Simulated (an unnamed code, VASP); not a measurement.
## Two plane-wave programs on AlZn

```
Al Zn
1.0
     2.81931    0.00000    0.00000
    -1.40966    2.44159    0.00000
     0.00000    0.00000    4.68545
Al Zn
1 1
Cartesian
  0.0000 0.0000 0.0000
  1.4097 0.8139 2.3427
```

Alike in both runs: functional PBE; k mesh 18 × 18 × 16; occupations gaussian, width 0.1 eV; no spin polarisation.

The unnamed code relaxed the structure, and its values are those at the end. VASP's run is a single point on that final structure, the one shown.

|  | VASP | unnamed code |
| --- | --- | --- |
| version | VASP 6.6.1 | unnamed code |
| potentials or method | VASP PAW PBE potentials, release 64 (Al, Zn) | scalar-relativistic, plane waves, PAW |
| plane-wave cutoff (eV) | 520 | 420 |
| valence electrons in the cell | 15 | 15 |

```tsv
	VASP	unnamed code	unnamed code less VASP
gap on the k mesh at the Fermi level (eV)	none	none	-
pressure (GPa)	0.2	0.0	-0.15
```

A gap of «none» marks a metal or a gap that the smearing closes. With one functional, cell and mesh, what is left measures potentials, basis and numerics.

Time and hardware:

|  | unnamed code | VASP |
| --- | --- | --- |
| wall time | 5.8 min | not given |
| run on | 1 thread | 1 core |
| processor | Arm Neoverse V1 | Intel Xeon 6975P-C (Granite Rapids) |
| launch command | `dft run input.yaml --threads 1 --pin off --max-ram 2560MiB --backend cpu --events-out ev --progress --plain --runs-dir out` | `mpirun -np 1 vasp_std > vasp.out` |

Each time is that of a single run on a host shared with other jobs, which can slow it. The unnamed code's time covers its whole relaxation, of 20 steps. The unnamed code was a development build.
